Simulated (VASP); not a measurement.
# SrHfF3 (Pm-3m) in VASP: single point with PBE

Aim: the single point of SrHfF3 with PBE.

Program: VASP 6.6.1. These are calculated values, not measurements. Logs are shortened: lines on timing, memory, paths and dates and some standing lists are left out, and cuts for length are marked.

### 1 The cell of the first run

The structure is cubic, space group Pm-3m (No. 221). Conventional cell: a = 4.232 Å, b = 4.232 Å, c = 4.232 Å, α = 90.00°, β = 90.00°, γ = 90.00°. Within 3.9 Å of Sr (site symmetry m-3m) lie 12 F at 2.99 Å and 8 Hf at 3.66 Å. Hf (site symmetry m-3m) has 6 F at 2.12 Å within 2.8 Å. F (site symmetry 4/mmm) has 2 Hf at 2.12 Å within 2.8 Å.

### 2 Single point, PBE

File INCAR:

```
ALGO     = Normal         # electronic algorithm
EDIFF    = 1E-6           # SCF threshold, eV
ENCUT    = 600            # plane-wave cutoff, eV
GGA      = PE             # functional
GGA_COMPAT= False        
ISIF     = 2              # what is computed and relaxed
ISMEAR   = -5             # smearing method
LASPH    = True           # aspherical terms in the spheres
LCHARG   = False          # write CHGCAR
LREAL    = False          # projectors in reciprocal space
LWAVE    = False          # write WAVECAR
NBANDS   = 28             # bands
NELM     = 120            # most SCF steps
PREC     = Accurate       # precision mode
SIGMA    = 0.1            # smearing width, eV
```

File KPOINTS:

```
k-points
0
Gamma
  6 6 6
```

File POSCAR:

```
SrHfF3
1.0
    4.2319160000      0.0000000000      0.0000000000
    0.0000000000      4.2319160000      0.0000000000
    0.0000000000      0.0000000000      4.2319160000
Sr Hf F
1 1 3
Direct
    0.0000000000      0.0000000000      0.0000000000
    0.5000000000      0.5000000000      0.5000000000
    0.5000000000      0.5000000000      0.0000000000
    0.0000000000      0.5000000000      0.5000000000
    0.5000000000      0.0000000000      0.5000000000
```

Potentials or basis: VASP PAW PBE potentials, release 64 (Sr_sv, Hf_pv, F).

Started as:

```console
cat potpaw_PBE.64/Sr_sv/POTCAR potpaw_PBE.64/Hf_pv/POTCAR potpaw_PBE.64/F/POTCAR > POTCAR
mpirun -np 1 vasp_std > vasp.out
```

OUTCAR:

```text
EDIFF = 1E-6
   ENCUT = 600
   GGA = PE
   ISIF = 2
   ISMEAR = -5
   LASPH = True
   LREAL = False
   NELM = 120
   PREC = Accurate

 ion  position               nearest neighbor table
   1  0.000  0.000  0.000-   3 2.99   4 2.99   5 2.99   4 2.99   5 2.99   3 2.99   4 2.99   4 2.99
                             3 2.99   5 2.99   5 2.99   3 2.99   2 3.66   2 3.66   2 3.66   2 3.66
   2  0.500  0.500  0.500-   3 2.12   4 2.12   5 2.12   3 2.12   5 2.12   4 2.12   1 3.66   1 3.66
                             1 3.66   1 3.66   1 3.66   1 3.66   1 3.66   1 3.66
   3  0.500  0.500  0.000-   2 2.12   2 2.12   1 2.99   1 2.99   1 2.99   1 2.99
   4  0.000  0.500  0.500-   2 2.12   2 2.12   1 2.99   1 2.99   1 2.99   1 2.99
   5  0.500  0.000  0.500-   2 2.12   2 2.12   1 2.99   1 2.99   1 2.99   1 2.99

  LATTYP: Found a simple cubic cell.
 ALAT       =     4.2319160000

  Lattice vectors:

 A1 = (   4.2319160000,   0.0000000000,   0.0000000000)
 A2 = (   0.0000000000,   4.2319160000,   0.0000000000)
 A3 = (   0.0000000000,   0.0000000000,   4.2319160000)

Analysis of symmetry for initial positions (statically):
=====================================================================
 Subroutine PRICEL returns:
 Original cell was already a primitive cell.

 Routine SETGRP: Setting up the symmetry group for a
 simple cubic supercell.

 Subroutine GETGRP returns: Found 48 space group operations
 (whereof 48 operations were pure point group operations)
 out of a pool of 48 trial point group operations.

The static configuration has the point symmetry O_h .

Analysis of symmetry for dynamics (positions and initial velocities):
=====================================================================
 Subroutine PRICEL returns:
 Original cell was already a primitive cell.

 Routine SETGRP: Setting up the symmetry group for a
 simple cubic supercell.

 Subroutine GETGRP returns: Found 48 space group operations
 (whereof 48 operations were pure point group operations)
 out of a pool of 48 trial point group operations.

The dynamic configuration has the point symmetry O_h .

 Subroutine INISYM returns: Found 48 space group operations
 (whereof 48 operations are pure point group operations),
 and found     1 'primitive' translations

----------------------------------------------------------------------------------------

                                     Primitive cell

  volume of cell :      75.7899

  direct lattice vectors                    reciprocal lattice vectors
     4.231916000  0.000000000  0.000000000     0.236299586  0.000000000  0.000000000
     0.000000000  4.231916000  0.000000000     0.000000000  0.236299586  0.000000000
     0.000000000  0.000000000  4.231916000     0.000000000  0.000000000  0.236299586

  length of vectors
     4.231916000  4.231916000  4.231916000     0.236299586  0.236299586  0.236299586

  position of ions in fractional coordinates (direct lattice)
     0.000000000  0.000000000  0.000000000
     0.500000000  0.500000000  0.500000000
     0.500000000  0.500000000  0.000000000
     0.000000000  0.500000000  0.500000000
     0.500000000  0.000000000  0.500000000

  ion indices of the primitive-cell ions
   primitive index   ion index
                 1           1
                 2           2
                 3           3
                 4           4
                 5           5

----------------------------------------------------------------------------------------

 KPOINTS: k-points

Automatic generation of k-mesh.
 Grid dimensions read from file:
 generate k-points for:    6    6    6

 Generating k-lattice:

  Cartesian coordinates                     Fractional coordinates (reciprocal lattice)
     0.039383264  0.000000000  0.000000000     0.166666667  0.000000000  0.000000000
     0.000000000  0.039383264  0.000000000     0.000000000  0.166666667  0.000000000
     0.000000000  0.000000000  0.039383264     0.000000000  0.000000000  0.166666667

  Length of vectors
     0.039383264  0.039383264  0.039383264

  Shift w.r.t. Gamma in fractional coordinates (k-lattice)
     0.000000000  0.000000000  0.000000000

 TETIRR: Found    104 inequivalent tetrahedra from     1296

 Subroutine IBZKPT returns following result:
 ===========================================

 Found     20 irreducible k-points:

 Following reciprocal coordinates:
            Coordinates               Weight
  0.000000  0.000000  0.000000      1.000000
  0.166667  0.000000  0.000000      6.000000
  0.333333  0.000000  0.000000      6.000000
  0.500000  0.000000  0.000000      3.000000
  0.166667  0.166667  0.000000     12.000000
  0.333333  0.166667  0.000000     24.000000
[... 12 lines left out ...]
  0.500000  0.500000  0.333333      6.000000
  0.500000  0.500000  0.500000      1.000000
   k-points           NKPTS =     20   k-points in BZ     NKDIM =     20   number of bands    NBANDS=     28
   number of dos      NEDOS =    301   number of ions     NIONS =      5
   total plane-waves  NPLWV =  46656
   dimension x,y,z NGX =    36 NGY =   36 NGZ =   36
   dimension x,y,z NGXF=    72 NGYF=   72 NGZF=   72
   ions per type =               1   1   3
   NGX,Y,Z   is equivalent  to a cutoff of  14.14, 14.14, 14.14 a.u.
   NGXF,Y,Z  is equivalent  to a cutoff of  28.28, 28.28, 28.28 a.u.
 SYSTEM =  unknown system
   PREC   = accura    normal or accurate (medium, high low for compatibility)
   ISTART =      0    job   : 0-new  1-cont  2-samecut
   ICHARG =      2    charge: 1-file 2-atom 10-const
   ISPIN  =      1    spin polarized calculation?
   LNONCOLLINEAR =      F non collinear calculations
   LSORBIT =      F    spin-orbit coupling
   LASPH  =      T    aspherical Exc in radial PAW
   ENCUT  =  600.0 eV  44.10 Ry    6.64 a.u.   8.45  8.45  8.45*2*pi/ulx,y,z
   NELM   =    120;   NELMIN=  2; NELMDL= -5     # of ELM steps
   EDIFF  = 0.1E-05   stopping-criterion for ELM
   LREAL  =      F    real-space projection
   EDIFFG = 0.1E-04   stopping-criterion for IOM
   NSW    =      0    number of steps for IOM
   IBRION =     -1    ionic relax: 0-MD 1-quasi-New 2-CG
   NFREE  =      0    steps in history (QN), initial steepest desc. (CG)
   ISIF   =      2    stress and relaxation
   ISYM   =      2    0-nonsym 1-usesym 2-fastsym
   POTIM  = 0.5000    time-step for ionic-motion
   TEBEG  =    0.0;   TEEND  =   0.0 temperature during run
   PSTRESS=    0.0 pullay stress
   NELECT =      41.0000    total number of electrons
   NUPDOWN=      -1.0000    fix difference up-down
   EMIN   =  10.00;   EMAX   =-10.00  energy-range for DOS
   EFERMI =   0.00;   METHOD = LEGACY
   ISMEAR =    -5;   SIGMA  =   0.10  broadening in eV -4-tet -1-fermi 0-gaus
   EFERMI_NEDOS =   21; number of points for ismear=-14 and -15
   IALGO  =     38    algorithm
   IMIX   =      4    mixing-type and parameters
     AMIX     =   0.40;   BMIX     =  1.00
     AMIX_MAG =   1.60;   BMIX_MAG =  1.00
  volume/ion in A,a.u.               =      15.16       102.29
  Fermi-wavevector in a.u.,A,eV,Ry     =   1.333928  2.520759 24.209718  1.779364
  Thomas-Fermi vector in A             =   2.462749
   LORBIT       =      0    0 simple, 1 ext, 2 COOP (PROOUT), +10 PAW based schemes
   GGA     = PE    functional components
   LHFCALC =     F    Hartree Fock is set to
   AEXX    =    0.0000 exact exchange contribution
   IVDW    =     0    specifies the selected vdW correction
   LEPSILON=     F    determine dielectric tensor
   LRPA    =     F    only Hartree local field effects (RPA)
 non-spin polarized calculation
 Fermi weights with tetrahedron method with Bloechl corrections
  energy-cutoff  :      600.00
  volume of cell :       75.79
 maximum number of plane-waves:      2560
 NGX is ok and might be reduce to    36

 number of electron      41.0000048 magnetization

 Free energy of the ion-electron system (eV)
  ---------------------------------------------------
  ext. energy  EPLUGINS =         0.00000000
  ---------------------------------------------------
  free energy    TOTEN  =       -27.14458609 eV

  energy without entropy =      -27.14458609  energy(sigma->0) =      -27.14458609

 E-fermi :   6.8103     XC(G=0): -10.3339

 val. band max:        6.7983989052   @ k =   0.5000   0.1667   0.0000
 cond. band min:       6.7359513801   @ k =   0.1667   0.0000   0.0000
 fundamental gap:     -0.0624475251
 Fermi energy:         6.8103370846

 k-point     1 :       0.0000    0.0000    0.0000
  band No.  band energies     occupation
      1     -31.0261      2.00000
      2     -26.1424      2.00000
      3     -26.1424      2.00000
      4     -26.1424      2.00000
      5     -21.6756      2.00000
      6     -21.4347      2.00000
[... 20 lines left out ...]
     27       9.8433      0.00000
     28      10.3120      0.00000

 k-point     2 :       0.1667    0.0000    0.0000
  band No.  band energies     occupation
      1     -31.0243      2.00000
      2     -26.2500      2.00000
      3     -26.1414      2.00000
      4     -26.1414      2.00000
      5     -21.6314      2.00000
      6     -21.4335      2.00000
[... 20 lines left out ...]
     27      10.0401      0.00000
     28      10.0780      0.00000

 k-point     3 :       0.3333    0.0000    0.0000
  band No.  band energies     occupation
      1     -31.0206      2.00000
      2     -26.4442      2.00000
      3     -26.1394      2.00000
      4     -26.1394      2.00000
      5     -21.6196      2.00000
      6     -21.4310      2.00000
[... 20 lines left out ...]
     27       9.5312      0.00000
     28       9.5313      0.00000

 k-point     4 :       0.5000    0.0000    0.0000
  band No.  band energies     occupation
      1     -31.0187      2.00000
      2     -26.5330      2.00000
      3     -26.1383      2.00000
      4     -26.1383      2.00000
      5     -21.6216      2.00000
      6     -21.4298      2.00000
[... 20 lines left out ...]
     27       9.1589      0.00000
     28       9.1589      0.00000

 k-point     5 :       0.1667    0.1667    0.0000
  band No.  band energies     occupation
      1     -31.0224      2.00000
      2     -26.2494      2.00000
      3     -26.2491      2.00000
      4     -26.1404      2.00000
      5     -21.5706      2.00000
      6     -21.3099      2.00000
[... 20 lines left out ...]
     27       9.6735      0.00000
     28      10.0842      0.00000

 k-point     6 :       0.3333    0.1667    0.0000
  band No.  band energies     occupation
      1     -31.0185      2.00000
      2     -26.4440      2.00000
      3     -26.2478      2.00000
      4     -26.1384      2.00000
      5     -21.5519      2.00000
      6     -21.2798      2.00000
[... 339 lines left out ...]
      5     -20.9234      2.00000
      6     -20.8523      2.00000
[... 20 lines left out ...]
     27       9.5852      0.00000
     28      10.5311      0.00000

 k-point    18 :       0.5000    0.3333    0.3333
  band No.  band energies     occupation
      1     -31.0074      2.00000
      2     -26.5299      2.00000
      3     -26.4406      2.00000
      4     -26.4384      2.00000
      5     -20.8991      2.00000
      6     -20.8502      2.00000
[... 20 lines left out ...]
     27      10.2475      0.00000
     28      10.8944      0.00000

 k-point    19 :       0.5000    0.5000    0.3333
  band No.  band energies     occupation
      1     -31.0057      2.00000
      2     -26.5289      2.00000
      3     -26.5289      2.00000
      4     -26.4382      2.00000
      5     -20.8722      2.00000
      6     -20.6652      2.00000
[... 20 lines left out ...]
     27      10.3763      0.00000
     28      10.5581      0.00000

 k-point    20 :       0.5000    0.5000    0.5000
  band No.  band energies     occupation
      1     -31.0041      2.00000
      2     -26.5275      2.00000
      3     -26.5275      2.00000
      4     -26.5275      2.00000
      5     -20.6628      2.00000
      6     -20.6628      2.00000
[... 20 lines left out ...]
     27      10.5066      0.00000
     28      10.5066      0.00000

------------------------ aborting loop because EDIFF is reached ----------------------------------------

  FORCE on cell =-STRESS in cart. coord.  units (eV):
  Direction    XX          YY          ZZ          XY          YZ          ZX
  --------------------------------------------------------------------------------------
  -------------------------------------------------------------------------------------
  Total        7.2596996      7.2596996      7.2596996      0.0000000      0.0000000      0.0000000
  in kB      153.4680997    153.4680997    153.4680997      0.0000000      0.0000000      0.0000000
  external PRESSURE =     153.4680997 kB  Pullay stress =       0.0000000 kB

 VOLUME and BASIS-vectors are now :
 -----------------------------------------------------------------------------
  energy-cutoff  :      600.00
  volume of cell :       75.79
      direct lattice vectors                 reciprocal lattice vectors
     4.231916000  0.000000000  0.000000000     0.236299586  0.000000000  0.000000000
     0.000000000  4.231916000  0.000000000     0.000000000  0.236299586  0.000000000
     0.000000000  0.000000000  4.231916000     0.000000000  0.000000000  0.236299586

 POSITION                                       TOTAL-FORCE (eV/Angst)
 -----------------------------------------------------------------------------------
      0.00000      0.00000      0.00000         0.000000      0.000000      0.000000
      2.11596      2.11596      2.11596         0.000000      0.000000      0.000000
      2.11596      2.11596      0.00000         0.000000      0.000000      0.000000
      0.00000      2.11596      2.11596         0.000000      0.000000      0.000000
      2.11596      0.00000      2.11596         0.000000      0.000000      0.000000
 -----------------------------------------------------------------------------------
    total drift:                                0.000000      0.000000      0.000000

  FREE ENERGIE OF THE ION-ELECTRON SYSTEM (eV)
  ---------------------------------------------------
  free  energy   TOTEN  =       -27.1445860917 eV

  energy  without entropy=      -27.1445860917  energy(sigma->0) =      -27.14458609
```

Run time: 35 s. Hardware: 1 thread of Intel Xeon 8481C, shared host; peak memory 0.24 GiB.

Results:

```
Free energy            : -27.1446 eV
Pressure               : 15.3 GPa
Band gap on the k mesh : zero (an odd number of electrons rules out a gap without spin polarisation)
```

Levels at points of the mesh, in eV from the Fermi level:
```
           k point  band 18  band 19  band 20  band 21  band 22  band 23
(0.00, 0.00, 0.00)    -9.11    -9.11    -2.69    -0.99    -0.99    -0.99
(0.50, 0.00, 0.00)    -9.22    -9.22    -0.45    -0.30     0.38     0.56
(0.50, 0.50, 0.00)    -9.48    -8.80     0.18     0.18     0.22     0.58
(0.50, 0.50, 0.50)    -8.78    -8.78     0.50     0.50     0.50     1.50
```

Caveat: the cell stands under pressure; spin-orbit coupling is left out, which moves the levels of the heavy elements; an odd number of electrons without spin polarisation forces a metal; a magnetic or distorted state may lie lower; tetrahedron occupations give inexact forces and stress in metals.
